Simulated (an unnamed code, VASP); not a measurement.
**TaW2: VASP beside the unnamed code**

INCAR

```
SYSTEM = TaW2
PREC     = Accurate       ! precision mode
ENCUT    = 600            ! plane-wave cutoff, eV
EDIFF    = 1E-6           ! SCF threshold, eV
ISMEAR   = 0              ! smearing method
SIGMA    = 0.1            ! smearing width, eV
LREAL    = .False.        ! projectors in reciprocal space
LASPH    = .True.         ! aspherical terms in the spheres
NELM     = 80             ! most SCF steps
ALGO     = Fast           ! electronic algorithm
ISIF     = 3              ! what is computed and relaxed
LWAVE    = .False.        ! write WAVECAR
LCHARG   = .False.        ! write CHGCAR
GGA      = PE             ! functional
IBRION   = 2              ! ionic algorithm
NSW      = 90             ! ionic steps
EDIFFG   = -0.04          ! ionic threshold
```

File KPOINTS:

```
Automatic mesh
0
Gamma
  6 6 4
  0 0 0
```

File POSCAR:

```
TaW2
1.0
    4.7274245200      0.0000000000      0.0000000000
   -2.3637122600      4.0940697300      0.0000000000
    0.0000000000      0.0000000000      5.9078369900
Ta W
2 4
Direct
    0.3333333300      0.6666666700      0.2500000000
    0.6666666700      0.3333333300      0.7500000000
    0.0000000000      0.0000000000      0.0000000000
    0.0000000000      0.0000000000      0.5000000000
    0.3333333300      0.6666666700      0.7500000000
    0.6666666700      0.3333333300      0.2500000000
```

Input for the unnamed code:

```yaml
crystal:
  lattice:
    - [4.72742452, 0.0, 0.0]
    - [-2.36371226, 4.09406973, 0.0]
    - [0.0, 0.0, 5.90783699]
  atoms:
    - { symbol: Ta, position: [0.33333333, 0.66666667, 0.25] }
    - { symbol: Ta, position: [0.66666667, 0.33333333, 0.75] }
    - { symbol: W, position: [0.0, 0.0, 0.0] }
    - { symbol: W, position: [0.0, 0.0, 0.5] }
    - { symbol: W, position: [0.33333333, 0.66666667, 0.75] }
    - { symbol: W, position: [0.66666667, 0.33333333, 0.25] }
basis:
  ecutwfc: 420
kpoints:
  mp_grid: { grid: [6, 6, 4] }
hamiltonian:
  xc: pbe
scf:
  occupations: { method: gaussian, width: 0.1 }
  lower_state_search: "off"
output:
  forces: true
  stress: true
  eigenvalues: true
relax:
  adjacent_minimum: "off"
  f_tol: 0.04
  max_steps: 70
  cell: { stress_tol: 0.4 }
```

Change from the starting cell: species swapped into the Sc2In type (P6_3/mmc, No. 194).

Alike in both runs: task relaxation of cell and atoms; functional PBE; k mesh 6 × 6 × 4; occupations gaussian, width 0.1 eV; no spin polarisation.

```csv
,VASP,unnamed code
version,VASP 6.6.1,unnamed code
potentials or method,"VASP PAW PBE potentials, release 64 (Ta_pv, W_sv)","scalar-relativistic, plane waves, PAW"
plane-wave cutoff (eV),600,420
valence electrons in the cell,78,82
```

|  | VASP | unnamed code | unnamed code less VASP |
| --- | --- | --- | --- |
| gap on the k mesh at the Fermi level, each at its own relaxed structure (eV) | none | none | - |
| relaxed volume (Å³/atom) | 17.18 | 17.14 | -0.041 |
| relaxed length of the cell vector where the two differ most in proportion (Å) | 5.264 | 5.255 | -0.0096 |

A gap of «none» marks a metal or a gap that the smearing closes. VASP's potentials hold 78 valence electrons a cell and the unnamed code's 82, so a difference there can come from the potentials and not from the codes.

Spin-orbit coupling is off throughout.

Run times:

|  | VASP | unnamed code |
| --- | --- | --- |
| wall time | not given | 89 s |
| run on | 1 core | 1 thread |
| processor | AMD EPYC 9R45 (Zen 5) | AMD EPYC (Zen 3) |
| launch command | `mpirun -np 1 vasp_std > vasp.out` | `dft run input.yaml --threads 1 --pin off --max-ram 2560MiB --backend cpu --events-out ev --progress --plain --runs-dir out` |

Each run was timed once on a shared host, so it is rough. The unnamed code's time covers its whole relaxation, of 6 steps. The unnamed code was a development build.
